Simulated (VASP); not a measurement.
# ZnS (P6_3mc) in VASP: notebook

ZnS is run at these levels: PBE; tasks: single point.

Program: VASP 6.6.1. These are calculated values, not measurements. Logs are shortened: lines on timing, memory, paths and dates and some standing lists are left out, and cuts for length are marked.

**1. The cell of the first run**

It takes space group P6_3mc (No. 186, hexagonal). Conventional cell: a = 3.832 Å, b = 3.832 Å, c = 6.400 Å, α = 90.00°, β = 90.00°, γ = 120.00°. Within 3.1 Å of Zn (site symmetry 3m) lie 4 S at 2.36 to 2.38 Å. S (site symmetry 3m) has 4 Zn at 2.36 to 2.38 Å within 3.1 Å.

**2. Single point, PBE**

File INCAR:

```
SYSTEM = ZnS
ALGO = Normal ; EDIFF = 1E-6
ENCUT = 500 ; GGA = PE
GGA_COMPAT = .FALSE. ; ISIF = 2
ISMEAR = 0 ; LASPH = .TRUE.
LCHARG = .TRUE. ; LELF = .TRUE.
LREAL = .FALSE. ; LVHAR = .TRUE.
LWAVE = .FALSE. ; NBANDS = 26
NELM = 120 ; PREC = Accurate
SIGMA = 0.01
```

File KPOINTS:

```
k-points
0
G
  9 9 4
  0 0 0
```

File POSCAR:

```
ZnS
1.0
    3.8323543856      0.0000000000      0.0000000000
   -1.9161771928      3.3189162543      0.0000000000
    0.0000000000      0.0000000000      6.4001419514
Zn S
2 2
Direct
    0.3333333333      0.6666666667      0.0016744483
    0.6666666667      0.3333333333      0.5016744483
    0.3333333333      0.6666666667      0.3733255517
    0.6666666667      0.3333333333      0.8733255517
```

Potentials or basis: VASP PAW PBE potentials, release 64 (Zn, S).

Launch:

```
$ cat potpaw_PBE.64/Zn/POTCAR potpaw_PBE.64/S/POTCAR > POTCAR
$ mpirun -np 1 vasp_std > vasp.out
```

OUTCAR:

```text
SYSTEM = ZnS
   EDIFF = 1E-6
   ENCUT = 500
   GGA = PE
   ISIF = 2
   ISMEAR = 0
   LASPH = .TRUE.
   LREAL = .FALSE.
   NELM = 120
   PREC = Accurate

 ion  position               nearest neighbor table
   1  0.333  0.667  0.002-   4 2.36   4 2.36   4 2.36   3 2.38
   2  0.667  0.333  0.502-   3 2.36   3 2.36   3 2.36   4 2.38
   3  0.333  0.667  0.373-   2 2.36   2 2.36   2 2.36   1 2.38
   4  0.667  0.333  0.873-   1 2.36   1 2.36   1 2.36   2 2.38

  LATTYP: Found a hexagonal cell.
 ALAT       =     3.8323543856
 C/A-ratio  =     1.6700287362

  Lattice vectors:

 A1 = (   3.8323543856,   0.0000000000,   0.0000000000)
 A2 = (  -1.9161771928,   3.3189162543,   0.0000000000)
 A3 = (   0.0000000000,   0.0000000000,   6.4001419514)

Analysis of symmetry for initial positions (statically):
=====================================================================
 Subroutine PRICEL returns:
 Original cell was already a primitive cell.

 Routine SETGRP: Setting up the symmetry group for a
 hexagonal supercell.

 Subroutine GETGRP returns: Found 12 space group operations
 (whereof  6 operations were pure point group operations)
 out of a pool of 24 trial point group operations.

The static configuration has the point symmetry C_3v.
 The point group associated with its full space group is C_6v.

Analysis of symmetry for dynamics (positions and initial velocities):
=====================================================================
 Subroutine PRICEL returns:
 Original cell was already a primitive cell.

 Routine SETGRP: Setting up the symmetry group for a
 hexagonal supercell.

 Subroutine GETGRP returns: Found 12 space group operations
 (whereof  6 operations were pure point group operations)
 out of a pool of 24 trial point group operations.

The dynamic configuration has the point symmetry C_3v.
 The point group associated with its full space group is C_6v.

 Subroutine INISYM returns: Found 12 space group operations
 (whereof  6 operations are pure point group operations),
 and found     1 'primitive' translations

----------------------------------------------------------------------------------------

                                     Primitive cell

  volume of cell :      81.4051

  direct lattice vectors                    reciprocal lattice vectors
     3.832354386  0.000000000  0.000000000     0.260936202  0.150651587  0.000000000
    -1.916177193  3.318916254  0.000000000     0.000000000  0.301303173  0.000000000
     0.000000000  0.000000000  6.400141951     0.000000000  0.000000000  0.156246534

  length of vectors
     3.832354386  3.832354386  6.400141951     0.301303174  0.301303173  0.156246534

  position of ions in fractional coordinates (direct lattice)
     0.333333333  0.666666667  0.001674448
     0.666666667  0.333333333  0.501674448
     0.333333333  0.666666667  0.373325552
     0.666666667  0.333333333  0.873325552

  ion indices of the primitive-cell ions
   primitive index   ion index
                 1           1
                 2           2
                 3           3
                 4           4

----------------------------------------------------------------------------------------

 KPOINTS: k-points

Automatic generation of k-mesh.
 Grid dimensions read from file:
 generate k-points for:    9    9    4

 Generating k-lattice:

  Cartesian coordinates                     Fractional coordinates (reciprocal lattice)
     0.028992911  0.016739065  0.000000000     0.111111111  0.000000000  0.000000000
     0.000000000  0.033478130  0.000000000     0.000000000  0.111111111  0.000000000
     0.000000000  0.000000000  0.039061634     0.000000000  0.000000000  0.250000000

  Length of vectors
     0.033478130  0.033478130  0.039061634

  Shift w.r.t. Gamma in fractional coordinates (k-lattice)
     0.000000000  0.000000000  0.000000000

 Subroutine IBZKPT returns following result:
 ===========================================

 Found     36 irreducible k-points:

 Following reciprocal coordinates:
            Coordinates               Weight
  0.000000  0.000000  0.000000      1.000000
  0.111111 -0.000000  0.000000      6.000000
  0.222222 -0.000000  0.000000      6.000000
  0.333333 -0.000000  0.000000      6.000000
  0.444444 -0.000000  0.000000      6.000000
  0.111111  0.111111  0.000000      6.000000
[... 16 lines left out ...]
  0.333333  0.222222  0.250000     24.000000
  0.333333  0.333333  0.250000      4.000000
 [... further k-points ...]
   k-points           NKPTS =     36   k-points in BZ     NKDIM =     36   number of bands    NBANDS=     26
   number of dos      NEDOS =    301   number of ions     NIONS =      4
   total plane-waves  NPLWV =  37632
   dimension x,y,z NGX =    28 NGY =   28 NGZ =   48
   dimension x,y,z NGXF=    56 NGYF=   56 NGZF=   96
   ions per type =               2   2
   NGX,Y,Z   is equivalent  to a cutoff of  12.15, 12.15, 12.47 a.u.
   NGXF,Y,Z  is equivalent  to a cutoff of  24.29, 24.29, 24.94 a.u.
 SYSTEM =  ZnS
   PREC   = accura    normal or accurate (medium, high low for compatibility)
   ISTART =      0    job   : 0-new  1-cont  2-samecut
   ICHARG =      2    charge: 1-file 2-atom 10-const
   ISPIN  =      1    spin polarized calculation?
   LNONCOLLINEAR =      F non collinear calculations
   LSORBIT =      F    spin-orbit coupling
   LASPH  =      T    aspherical Exc in radial PAW
   ENCUT  =  500.0 eV  36.75 Ry    6.06 a.u.   6.99  6.99 11.67*2*pi/ulx,y,z
   NELM   =    120;   NELMIN=  2; NELMDL= -5     # of ELM steps
   EDIFF  = 0.1E-05   stopping-criterion for ELM
   LREAL  =      F    real-space projection
   EDIFFG = 0.1E-04   stopping-criterion for IOM
   NSW    =      0    number of steps for IOM
   IBRION =     -1    ionic relax: 0-MD 1-quasi-New 2-CG
   NFREE  =      0    steps in history (QN), initial steepest desc. (CG)
   ISIF   =      2    stress and relaxation
   ISYM   =      2    0-nonsym 1-usesym 2-fastsym
   POTIM  = 0.5000    time-step for ionic-motion
   TEBEG  =    0.0;   TEEND  =   0.0 temperature during run
   PSTRESS=    0.0 pullay stress
   NELECT =      36.0000    total number of electrons
   NUPDOWN=      -1.0000    fix difference up-down
   EMIN   =  10.00;   EMAX   =-10.00  energy-range for DOS
   EFERMI =   0.00;   METHOD = LEGACY
   ISMEAR =     0;   SIGMA  =   0.01  broadening in eV -4-tet -1-fermi 0-gaus
   EFERMI_NEDOS =   21; number of points for ismear=-14 and -15
   IALGO  =     38    algorithm
   IMIX   =      4    mixing-type and parameters
     AMIX     =   0.40;   BMIX     =  1.00
     AMIX_MAG =   1.60;   BMIX_MAG =  1.00
  volume/ion in A,a.u.               =      20.35       137.34
  Fermi-wavevector in a.u.,A,eV,Ry     =   1.247264  2.356988 21.166150  1.555668
  Thomas-Fermi vector in A             =   2.381404
   LORBIT       =      0    0 simple, 1 ext, 2 COOP (PROOUT), +10 PAW based schemes
   GGA     = PE    functional components
   LHFCALC =     F    Hartree Fock is set to
   AEXX    =    0.0000 exact exchange contribution
   IVDW    =     0    specifies the selected vdW correction
   LEPSILON=     F    determine dielectric tensor
   LRPA    =     F    only Hartree local field effects (RPA)
 non-spin polarized calculation
 Gauss-broadening in eV      SIGMA  =   0.01
  energy-cutoff  :      500.00
  volume of cell :       81.41
 maximum number of plane-waves:      2082
 NGX is ok and might be reduce to    28

 number of electron      36.0000005 magnetization

 Free energy of the ion-electron system (eV)
  ---------------------------------------------------
  ext. energy  EPLUGINS =         0.00000000
  ---------------------------------------------------
  free energy    TOTEN  =       -13.68749054 eV

  energy without entropy =      -13.68749054  energy(sigma->0) =      -13.68749054

 E-fermi :   1.9630     XC(G=0):  -9.4801

 val. band max:        1.8695183696   @ k =   0.0000   0.0000   0.0000
 cond. band min:       3.8604575938   @ k =   0.0000   0.0000   0.0000
 fundamental gap:      1.9909392242
 Fermi energy:         1.9629566310

 k-point     1 :       0.0000    0.0000    0.0000
  band No.  band energies     occupation
      1     -11.1111      2.00000
      2     -10.2695      2.00000
      3      -4.3935      2.00000
      4      -4.3734      2.00000
      5      -4.3734      2.00000
      6      -4.2967      2.00000
[... 18 lines left out ...]
     25       9.5625      0.00000
     26      10.7991      0.00000

 k-point     2 :       0.1111   -0.0000    0.0000
  band No.  band energies     occupation
      1     -11.0312      2.00000
      2     -10.2231      2.00000
      3      -4.3810      2.00000
      4      -4.3737      2.00000
      5      -4.3583      2.00000
      6      -4.2875      2.00000
[... 18 lines left out ...]
     25       9.9225      0.00000
     26      10.4008      0.00000

 k-point     3 :       0.2222   -0.0000    0.0000
  band No.  band energies     occupation
      1     -10.8120      2.00000
      2     -10.1077      2.00000
      3      -4.3798      2.00000
      4      -4.3417      2.00000
      5      -4.3239      2.00000
      6      -4.2456      2.00000
[... 18 lines left out ...]
     25      10.0758      0.00000
     26      10.6080      0.00000

 k-point     4 :       0.3333   -0.0000    0.0000
  band No.  band energies     occupation
      1     -10.5191      2.00000
      2      -9.9902      2.00000
      3      -4.3636      2.00000
      4      -4.3001      2.00000
      5      -4.2941      2.00000
      6      -4.1496      2.00000
[... 18 lines left out ...]
     25      10.3597      0.00000
     26      11.4862      0.00000
[... 496 lines left out ...]
      1     -10.3103      2.00000
      2     -10.0120      2.00000
      3      -4.3208      2.00000
      4      -4.2967      2.00000
      5      -4.2075      2.00000
      6      -4.1841      2.00000
[... 18 lines left out ...]
     25      10.1672      0.00000
     26      11.1880      0.00000

 k-point    23 :       0.3333    0.2222    0.2500
  band No.  band energies     occupation
      1     -10.1204      2.00000
      2      -9.9702      2.00000
      3      -4.3250      2.00000
      4      -4.2508      2.00000
      5      -4.1907      2.00000
      6      -4.1231      2.00000
[... 18 lines left out ...]
     25      11.0078      0.00000
     26      11.5495      0.00000

 k-point    24 :       0.3333    0.3333    0.2500
  band No.  band energies     occupation
      1     -10.0053      2.00000
      2     -10.0053      2.00000
      3      -4.3245      2.00000
      4      -4.2063      2.00000
      5      -4.2062      2.00000
      6      -4.1192      2.00000
[... 18 lines left out ...]
     25      11.8498      0.00000
     26      12.0019      0.00000

 [... further k-points ...]

------------------------ aborting loop because EDIFF is reached ----------------------------------------

  FORCE on cell =-STRESS in cart. coord.  units (eV):
  Direction    XX          YY          ZZ          XY          YZ          ZX
  --------------------------------------------------------------------------------------
  -------------------------------------------------------------------------------------
  Total        0.0659292      0.0659292     -0.8260901      0.0000000      0.0000000      0.0000000
  in kB        1.2975887      1.2975887    -16.2587225      0.0000000      0.0000000      0.0000000
  external PRESSURE =      -4.5545150 kB  Pullay stress =       0.0000000 kB

 VOLUME and BASIS-vectors are now :
 -----------------------------------------------------------------------------
  energy-cutoff  :      500.00
  volume of cell :       81.41
      direct lattice vectors                 reciprocal lattice vectors
     3.832354386  0.000000000  0.000000000     0.260936202  0.150651587  0.000000000
    -1.916177193  3.318916254  0.000000000     0.000000000  0.301303173  0.000000000
     0.000000000  0.000000000  6.400141951     0.000000000  0.000000000  0.156246534

 POSITION                                       TOTAL-FORCE (eV/Angst)
 -----------------------------------------------------------------------------------
     -0.00000      2.21261      0.01072        -0.000000     -0.000000     -0.000017
      1.91618      1.10631      3.21079         0.000000     -0.000000     -0.000017
     -0.00000      2.21261      2.38934         0.000000     -0.000000      0.000017
      1.91618      1.10631      5.58941         0.000000      0.000000      0.000017
 -----------------------------------------------------------------------------------
    total drift:                               -0.000000     -0.000000     -0.002987

  FREE ENERGIE OF THE ION-ELECTRON SYSTEM (eV)
  ---------------------------------------------------
  free  energy   TOTEN  =       -13.6874905399 eV

  energy  without entropy=      -13.6874905399  energy(sigma->0) =      -13.68749054
```

Run time: 30 s. Hardware: 1 thread of Intel Xeon 8481C, shared host; peak memory 0.22 GiB.

Results:

```yaml
Free_energy: -13.6875 eV
Pressure: -0.5 GPa
Band_gap_on_the_k_mesh: 1.99 eV
```

**3. Single point, PBE (strained cell)**

File INCAR:

```
PREC = Accurate
ENCUT = 500
EDIFF = 1E-6
ISMEAR = 0
SIGMA = 0.02
LREAL = False
LASPH = True
NELM = 120
ALGO = Normal
ISIF = 2
LWAVE = False
LCHARG = True
GGA = PE
LELF = True
LVHAR = True
NBANDS = 26
GGA_COMPAT = False
```

File KPOINTS:

```
Automatic mesh
0
Gamma
  9 9 4
```

POSCAR is that of step 2.

Potentials or basis: VASP PAW PBE potentials, release 64 (Zn, S).

Launch:

```
$ cat potpaw_PBE.64/Zn/POTCAR potpaw_PBE.64/S/POTCAR > POTCAR
$ mpirun -np 1 vasp_std > vasp.out
```

It took 55 s on 1 thread of Intel Xeon 8481C, shared host; peak memory 0.22 GiB.

It converged, with:

- Free energy: -13.6875 eV
- Pressure: -0.5 GPa
- Band gap on the k mesh: 1.99 eV

Stress tensor (GPa, compression positive):
```
 0.13  0.00  0.00
 0.00  0.13  0.00
 0.00  0.00 -1.63
```

Levels at points of the mesh, in eV from the valence-band top:
| k point | band 15 | band 16 | band 17 | band 18 | band 19 | band 20 | band 21 | band 22 |
| --- | --- | --- | --- | --- | --- | --- | --- | --- |
| (0.00, 0.00, 0.00) | -0.81 | -0.16 | 0.00 | 0.00 | 1.99 | 3.17 | 6.39 | 6.39 |
| (0.00, 0.00, 0.50) | -0.42 | -0.42 | -0.42 | -0.42 | 3.50 | 3.50 | 6.63 | 6.63 |

Caveat: the cell differs from its parent crystal (strained cell).
